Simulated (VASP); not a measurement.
A run of VASP 6.6.1 is set up as follows.

The input INCAR:

```
SYSTEM = Lu3AlN4
  PREC = Accurate
  ENCUT = 600
  EDIFF = 1E-6
  ISMEAR = 0
  SIGMA = 0.15
  LREAL = .False.
  LASPH = .True.
  NELM = 120
  ALGO = Normal
  ISIF = 2
  LWAVE = .False.
  LCHARG = .False.
  GGA = PE
  NBANDS = 59
  GGA_COMPAT = .False.
```

File KPOINTS:

```
regular mesh
0
Gamma
  3 3 3
  0 0 0
```

File POSCAR:

```
Lu3AlN4
1.0
   -2.8835462613      2.8835462613      2.8863654120
    2.8835462613     -2.8835462613      2.8863654120
    2.8835462613      2.8835462613     -2.8863654120
Lu Al N
3 1 4
Direct
    0.5000000000      0.5000000000      0.0000000000
    0.5000000000      0.0000000000      0.5000000000
    0.0000000000      0.5000000000      0.5000000000
    0.0000000000      0.0000000000      0.0000000000
    0.5000000000      0.5000000000      0.5000000000
    0.0000000000      0.0000000000      0.5000000000
    0.5000000000      0.0000000000      0.0000000000
    0.0000000000      0.5000000000      0.0000000000
```

Potentials or basis: VASP PAW PBE potentials, release 64 (Lu, Al, N).

Command:

```bash
$ cat potpaw_PBE.64/Lu/POTCAR potpaw_PBE.64/Al/POTCAR potpaw_PBE.64/N/POTCAR > POTCAR
$ mpirun -np 1 vasp_std > vasp.out
```

Problem. Predict the pressure.

Solution. 0.4 GPa.

Problem. What does it give for the band gap on the k mesh?

Solution. 0.03 eV (least direct gap 0.10 eV).

Stress tensor (GPa, compression positive):
```
0.48 0.00 0.00
0.00 0.48 0.00
0.00 0.00 0.16
```

Caveat: the k points lie up to 0.51 Å⁻¹ apart; semilocal functionals underestimate gaps, and a narrow one can read as zero; spin-orbit coupling is left out, which moves the levels of the heavy elements. A k mesh can miss the band edges.

Timing: the PBE single point behind this (8 atoms in its input) took 2 min (wall time) on one MPI rank of Intel Xeon 8481C. The host was shared with other jobs, which can slow a run.
